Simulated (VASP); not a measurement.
# Co (Fd-3m) in VASP: further runs

Runs on Co. Level: RPBE. Tasks: single point, relaxation of cell and atoms.

Program: VASP 6.6.1. These are calculated values, not measurements. Logs are shortened: lines on timing, memory, paths and dates and some standing lists are left out, and cuts for length are marked.

### 1 The cell of the first run

Symmetry: Fd-3m, No. 227, cubic system. The conventional cell has a = 4.973 Å, b = 4.973 Å, c = 4.973 Å, α = 90.00°, β = 90.00°, γ = 90.00°. Within 2.8 Å of Co (site symmetry -43m) lie 4 Co at 2.15 Å.

### 2 Single point, RPBE

INCAR

```
PREC = Accurate
ENCUT = 520
EDIFF = 1E-6
ISMEAR = -1
SIGMA = 0.1
LREAL = False
LASPH = True
NELM = 80
ALGO = Normal
ISIF = 2
LWAVE = False
LCHARG = True
GGA = RP
LELF = True
LVHAR = True
NBANDS = 16
```

KPOINTS

```
regular mesh
0
Gamma
  12 12 12
```

POSCAR

```
Co
1.0
    0.0000000000      2.4863675403      2.4863675403
    2.4863675403      0.0000000000      2.4863675403
    2.4863675403      2.4863675403      0.0000000000
Co
2
Direct
    0.1250000000      0.1250000000      0.1250000000
    0.8750000000      0.8750000000      0.8750000000
```

Potentials or basis: VASP PAW PBE potentials, release 64 (Co).

The run is started by

```bash
$ cat potpaw_PBE.64/Co/POTCAR > POTCAR
$ mpirun -np 1 vasp_std > vasp.out
```

OUTCAR:

```text
PREC = Accurate
   ENCUT = 520
   EDIFF = 1E-6
   ISMEAR = -1
   LREAL = False
   LASPH = True
   NELM = 80
   ISIF = 2
   GGA = RP

 ion  position               nearest neighbor table
   1  0.125  0.125  0.125-   2 2.15   2 2.15   2 2.15   2 2.15
   2  0.875  0.875  0.875-   1 2.15   1 2.15   1 2.15   1 2.15

  LATTYP: Found a face centered cubic cell.
 ALAT       =     4.9727350806

  Lattice vectors:

 A1 = (   0.0000000000,   2.4863675403,   2.4863675403)
 A2 = (   2.4863675403,   0.0000000000,   2.4863675403)
 A3 = (   2.4863675403,   2.4863675403,   0.0000000000)

Analysis of symmetry for initial positions (statically):
=====================================================================
 Subroutine PRICEL returns:
 Original cell was already a primitive cell.

 Routine SETGRP: Setting up the symmetry group for a
 face centered cubic supercell.

 Subroutine GETGRP returns: Found 48 space group operations
 (whereof 12 operations were pure point group operations)
 out of a pool of 48 trial point group operations.

The static configuration has the point symmetry D_3d.
 The point group associated with its full space group is O_h .

Analysis of symmetry for dynamics (positions and initial velocities):
=====================================================================
 Subroutine PRICEL returns:
 Original cell was already a primitive cell.

 Routine SETGRP: Setting up the symmetry group for a
 face centered cubic supercell.

 Subroutine GETGRP returns: Found 48 space group operations
 (whereof 12 operations were pure point group operations)
 out of a pool of 48 trial point group operations.

The dynamic configuration has the point symmetry D_3d.
 The point group associated with its full space group is O_h .

 Subroutine INISYM returns: Found 48 space group operations
 (whereof 12 operations are pure point group operations),
 and found     1 'primitive' translations

----------------------------------------------------------------------------------------

                                     Primitive cell

  volume of cell :      30.7416

  direct lattice vectors                    reciprocal lattice vectors
     0.000000000  2.486367540  2.486367540    -0.201096576  0.201096576  0.201096576
     2.486367540  0.000000000  2.486367540     0.201096576 -0.201096576  0.201096576
     2.486367540  2.486367540  0.000000000     0.201096576  0.201096576 -0.201096576

  length of vectors
     3.516254697  3.516254697  3.516254697     0.348309488  0.348309488  0.348309488

  position of ions in fractional coordinates (direct lattice)
     0.125000000  0.125000000  0.125000000
     0.875000000  0.875000000  0.875000000

  ion indices of the primitive-cell ions
   primitive index   ion index
                 1           1
                 2           2

----------------------------------------------------------------------------------------

 KPOINTS: regular mesh

Automatic generation of k-mesh.
 Grid dimensions read from file:
 generate k-points for:   12   12   12

 Generating k-lattice:

  Cartesian coordinates                     Fractional coordinates (reciprocal lattice)
    -0.016758048  0.016758048  0.016758048     0.083333333  0.000000000  0.000000000
     0.016758048 -0.016758048  0.016758048     0.000000000  0.083333333  0.000000000
     0.016758048  0.016758048 -0.016758048     0.000000000  0.000000000  0.083333333

  Length of vectors
     0.029025791  0.029025791  0.029025791

  Shift w.r.t. Gamma in fractional coordinates (k-lattice)
     0.000000000  0.000000000  0.000000000

 Subroutine IBZKPT returns following result:
 ===========================================

 Found     72 irreducible k-points:

 Following reciprocal coordinates:
            Coordinates               Weight
  0.000000  0.000000  0.000000      1.000000
  0.083333  0.000000  0.000000      8.000000
  0.166667  0.000000  0.000000      8.000000
  0.250000  0.000000  0.000000      8.000000
  0.333333  0.000000  0.000000      8.000000
  0.416667  0.000000  0.000000      8.000000
[... 16 lines left out ...]
  0.500000  0.166667  0.000000     24.000000
 -0.416667  0.166667  0.000000     24.000000
 [... further k-points ...]
   k-points           NKPTS =     72   k-points in BZ     NKDIM =     72   number of bands    NBANDS=     16
   number of dos      NEDOS =    301   number of ions     NIONS =      2
   total plane-waves  NPLWV =  21952
   dimension x,y,z NGX =    28 NGY =   28 NGZ =   28
   dimension x,y,z NGXF=    56 NGYF=   56 NGZF=   56
   ions per type =               2
   NGX,Y,Z   is equivalent  to a cutoff of  13.24, 13.24, 13.24 a.u.
   NGXF,Y,Z  is equivalent  to a cutoff of  26.48, 26.48, 26.48 a.u.
 SYSTEM =  unknown system
   PREC   = accura    normal or accurate (medium, high low for compatibility)
   ISTART =      0    job   : 0-new  1-cont  2-samecut
   ICHARG =      2    charge: 1-file 2-atom 10-const
   ISPIN  =      1    spin polarized calculation?
   LNONCOLLINEAR =      F non collinear calculations
   LSORBIT =      F    spin-orbit coupling
   LASPH  =      T    aspherical Exc in radial PAW
   ENCUT  =  520.0 eV  38.22 Ry    6.18 a.u.   6.54  6.54  6.54*2*pi/ulx,y,z
   NELM   =     80;   NELMIN=  2; NELMDL= -5     # of ELM steps
   EDIFF  = 0.1E-05   stopping-criterion for ELM
   LREAL  =      F    real-space projection
   EDIFFG = 0.1E-04   stopping-criterion for IOM
   NSW    =      0    number of steps for IOM
   IBRION =     -1    ionic relax: 0-MD 1-quasi-New 2-CG
   NFREE  =      0    steps in history (QN), initial steepest desc. (CG)
   ISIF   =      2    stress and relaxation
   ISYM   =      2    0-nonsym 1-usesym 2-fastsym
   POTIM  = 0.5000    time-step for ionic-motion
   TEBEG  =    0.0;   TEEND  =   0.0 temperature during run
   PSTRESS=    0.0 pullay stress
   NELECT =      18.0000    total number of electrons
   NUPDOWN=      -1.0000    fix difference up-down
   EMIN   =  10.00;   EMAX   =-10.00  energy-range for DOS
   EFERMI =   0.00;   METHOD = LEGACY
   ISMEAR =    -1;   SIGMA  =   0.10  broadening in eV -4-tet -1-fermi 0-gaus
   EFERMI_NEDOS =   21; number of points for ismear=-14 and -15
   IALGO  =     38    algorithm
   IMIX   =      4    mixing-type and parameters
     AMIX     =   0.40;   BMIX     =  1.00
     AMIX_MAG =   1.60;   BMIX_MAG =  1.00
  volume/ion in A,a.u.               =      15.37       103.73
  Fermi-wavevector in a.u.,A,eV,Ry     =   1.369589  2.588148 25.521465  1.875775
  Thomas-Fermi vector in A             =   2.495451
   LORBIT       =      0    0 simple, 1 ext, 2 COOP (PROOUT), +10 PAW based schemes
   GGA     = RP    functional components
   LHFCALC =     F    Hartree Fock is set to
   AEXX    =    0.0000 exact exchange contribution
   IVDW    =     0    specifies the selected vdW correction
   LEPSILON=     F    determine dielectric tensor
   LRPA    =     F    only Hartree local field effects (RPA)
 non-spin polarized calculation
  energy-cutoff  :      520.00
  volume of cell :       30.74
 maximum number of plane-waves:       869
 NGX is ok and might be reduce to    28
   NGX = 13   NGY = 13   NGZ = 13

 number of electron      18.0000007 magnetization

 Free energy of the ion-electron system (eV)
  ---------------------------------------------------
  ext. energy  EPLUGINS =         0.00000000
  ---------------------------------------------------
  free energy    TOTEN  =       -10.44262082 eV

  energy without entropy =      -10.29196136  energy(sigma->0) =      -10.36729109

 E-fermi :   6.0885     XC(G=0): -11.0601

 val. band max:        6.0785945908   @ k =   0.3333   0.1667   0.0833
 cond. band min:       6.1033667657   @ k =  -0.1667   0.1667   0.0000
 fundamental gap:      0.0247721749
 Fermi energy:         6.0884956814

 k-point     1 :       0.0000    0.0000    0.0000
  band No.  band energies     occupation
      1      -0.5955      2.00000
      2       3.2242      2.00000
      3       3.2242      2.00000
      4       3.3592      2.00000
      5       3.3592      2.00000
      6       3.3592      2.00000
[... 8 lines left out ...]
     15      19.4050      0.00000
     16      19.4050      0.00000

 k-point     2 :       0.0833    0.0000    0.0000
  band No.  band energies     occupation
      1      -0.4617      2.00000
      2       3.1395      2.00000
      3       3.1395      2.00000
      4       3.3660      2.00000
      5       3.4745      2.00000
      6       3.4745      2.00000
[... 8 lines left out ...]
     15      20.1807      0.00000
     16      20.3995      0.00000

 k-point     3 :       0.1667    0.0000    0.0000
  band No.  band energies     occupation
      1      -0.0685      2.00000
      2       3.0634      2.00000
      3       3.0634      2.00000
      4       3.3927      2.00000
      5       3.6213      2.00000
      6       3.6213      2.00000
[... 8 lines left out ...]
     15      19.7496      0.00000
     16      21.3300      0.00000

 k-point     4 :       0.2500    0.0000    0.0000
  band No.  band energies     occupation
      1       0.5545      2.00000
      2       3.0493      2.00000
      3       3.0493      2.00000
      4       3.4503      2.00000
      5       3.6926      2.00000
      6       3.6926      2.00000
[... 8 lines left out ...]
     15      19.2388      0.00000
     16      20.7767      0.00000
[... 324 lines left out ...]
 k-point    22 :       0.4167    0.1667    0.0000
  band No.  band energies     occupation
      1       1.9827      2.00000
      2       2.7484      2.00000
      3       3.3931      2.00000
      4       3.4156      2.00000
      5       3.6319      2.00000
      6       3.9250      2.00000
[... 8 lines left out ...]
     15      17.1313      0.00000
     16      21.4139      0.00000

 k-point    23 :       0.5000    0.1667    0.0000
  band No.  band energies     occupation
      1       2.6097      2.00000
      2       2.7742      2.00000
      3       3.2956      2.00000
      4       3.3405      2.00000
      5       3.7100      2.00000
      6       3.8515      2.00000
[... 8 lines left out ...]
     15      17.1758      0.00000
     16      21.8078      0.00000

 k-point    24 :      -0.4167    0.1667    0.0000
  band No.  band energies     occupation
      1       2.6288      2.00000
      2       2.9878      2.00000
      3       3.1451      2.00000
      4       3.2965      2.00000
      5       3.7386      2.00000
      6       3.8447      2.00000
[... 8 lines left out ...]
     15      17.3888      0.00000
     16      21.3254      0.00000

 [... further k-points ...]

------------------------ aborting loop because EDIFF is reached ----------------------------------------

  FORCE on cell =-STRESS in cart. coord.  units (eV):
  Direction    XX          YY          ZZ          XY          YZ          ZX
  --------------------------------------------------------------------------------------
  -------------------------------------------------------------------------------------
  Total       -0.1385538     -0.1385538     -0.1385538     -0.0000000     -0.0000000     -0.0000000
  in kB       -7.2210970     -7.2210970     -7.2210970     -0.0000000     -0.0000000     -0.0000000
  external PRESSURE =      -7.2210970 kB  Pullay stress =       0.0000000 kB

 VOLUME and BASIS-vectors are now :
 -----------------------------------------------------------------------------
  energy-cutoff  :      520.00
  volume of cell :       30.74
      direct lattice vectors                 reciprocal lattice vectors
     0.000000000  2.486367540  2.486367540    -0.201096576  0.201096576  0.201096576
     2.486367540  0.000000000  2.486367540     0.201096576 -0.201096576  0.201096576
     2.486367540  2.486367540  0.000000000     0.201096576  0.201096576 -0.201096576

 POSITION                                       TOTAL-FORCE (eV/Angst)
 -----------------------------------------------------------------------------------
      0.62159      0.62159      0.62159        -0.000000     -0.000000      0.000000
      4.35114      4.35114      4.35114         0.000000      0.000000     -0.000000
 -----------------------------------------------------------------------------------
    total drift:                                0.000000      0.000000     -0.000000

  FREE ENERGIE OF THE ION-ELECTRON SYSTEM (eV)
  ---------------------------------------------------
  free  energy   TOTEN  =       -10.4426208248 eV

  energy  without entropy=      -10.2919613570  energy(sigma->0) =      -10.36729109
```

Wall time 64 s (1 thread of AMD EPYC 7R13, shared host); peak memory 0.14 GiB.

What came out:

* Free energy: -10.4426 eV
* Pressure: -0.7 GPa
* Band gap on the k mesh: zero (band 9 reaches 6.54 eV, above the bottom of band 10 at 5.84 eV)

Levels at points of the mesh, in eV from the Fermi level:
```
           k point  band 6  band 7  band 8  band 9  band 10  band 11  band 12  band 13
(0.00, 0.00, 0.00)   -2.73   -0.98   -0.98   -0.98     0.27     0.27    12.98    12.98
(0.50, 0.00, 0.00)   -2.73   -1.41   -0.56   -0.56     0.09     0.09     1.43     9.53
(0.50, 0.50, 0.00)   -1.94   -1.25   -1.25    0.25     0.25     1.82     1.82     4.85
```

Caveat: the PAW data sets were made with another functional, which shifts forces and pressure a little; the run has no spin polarisation. Spin polarisation is off, so any magnetic state and its effect on volume and gap are missing.

### 3 Single point, RPBE (volume scaled by 1.12)

Edit INCAR of step 2 so:

```diff
@@ -11,6 +11,4 @@
 LWAVE = False
-LCHARG = True
+LCHARG = False
 GGA = RP
-LELF = True
-LVHAR = True
 NBANDS = 16
```

KPOINTS

```
Automatic mesh
0
Gamma
  12 12 12
```

POSCAR

```
Co
1.0
    0.0000000000      2.5820897576      2.5820897576
    2.5820897576      0.0000000000      2.5820897576
    2.5820897576      2.5820897576      0.0000000000
Co
2
Direct
    0.1250000000      0.1250000000      0.1250000000
    0.8750000000      0.8750000000      0.8750000000
```

Potentials or basis: VASP PAW PBE potentials, release 64 (Co).

The run is started by

```bash
$ cat potpaw_PBE.64/Co/POTCAR > POTCAR
$ mpirun -np 1 vasp_std > vasp.out
```

OUTCAR:

```text
PREC = Accurate
   ENCUT = 520
   EDIFF = 1E-6
   ISMEAR = -1
   LREAL = False
   LASPH = True
   NELM = 80
   ISIF = 2
   GGA = RP

 ion  position               nearest neighbor table
   1  0.125  0.125  0.125-   2 2.24   2 2.24   2 2.24   2 2.24
   2  0.875  0.875  0.875-   1 2.24   1 2.24   1 2.24   1 2.24

  LATTYP: Found a face centered cubic cell.
 ALAT       =     5.1641795152

  Lattice vectors:

 A1 = (   0.0000000000,   2.5820897576,   2.5820897576)
[... 642 lines left out ...]

------------------------ aborting loop because EDIFF is reached ----------------------------------------

  FORCE on cell =-STRESS in cart. coord.  units (eV):
  Direction    XX          YY          ZZ          XY          YZ          ZX
  --------------------------------------------------------------------------------------
  -------------------------------------------------------------------------------------
  Total       -2.2259533     -2.2259533     -2.2259533      0.0000000     -0.0000000      0.0000000
  in kB     -103.5816040   -103.5816040   -103.5816040      0.0000000     -0.0000000      0.0000000
  external PRESSURE =    -103.5816040 kB  Pullay stress =       0.0000000 kB

 VOLUME and BASIS-vectors are now :
 -----------------------------------------------------------------------------
  energy-cutoff  :      520.00
  volume of cell :       34.43
      direct lattice vectors                 reciprocal lattice vectors
     0.000000000  2.582089758  2.582089758    -0.193641603  0.193641603  0.193641603
     2.582089758  0.000000000  2.582089758     0.193641603 -0.193641603  0.193641603
     2.582089758  2.582089758  0.000000000     0.193641603  0.193641603 -0.193641603

 POSITION                                       TOTAL-FORCE (eV/Angst)
 -----------------------------------------------------------------------------------
      0.64552      0.64552      0.64552         0.000000     -0.000000      0.000000
      4.51866      4.51866      4.51866        -0.000000      0.000000     -0.000000
 -----------------------------------------------------------------------------------
    total drift:                                0.000000      0.000000     -0.000000

  FREE ENERGIE OF THE ION-ELECTRON SYSTEM (eV)
  ---------------------------------------------------
  free  energy   TOTEN  =       -10.3019922602 eV

  energy  without entropy=      -10.1246179568  energy(sigma->0) =      -10.21330511
```

Run time: 53 s. Hardware: 1 thread of AMD EPYC 7R13, shared host; peak memory 0.14 GiB.

Results:

```
Free energy            : -10.3020 eV
Pressure               : -10.4 GPa
Band gap on the k mesh : zero (band 9 reaches 5.29 eV, above the bottom of band 10 at 4.70 eV)
```

Caveat: the PAW data sets were made with another functional, which shifts forces and pressure a little; the run has no spin polarisation.

(Continued in part 2 of 4.)
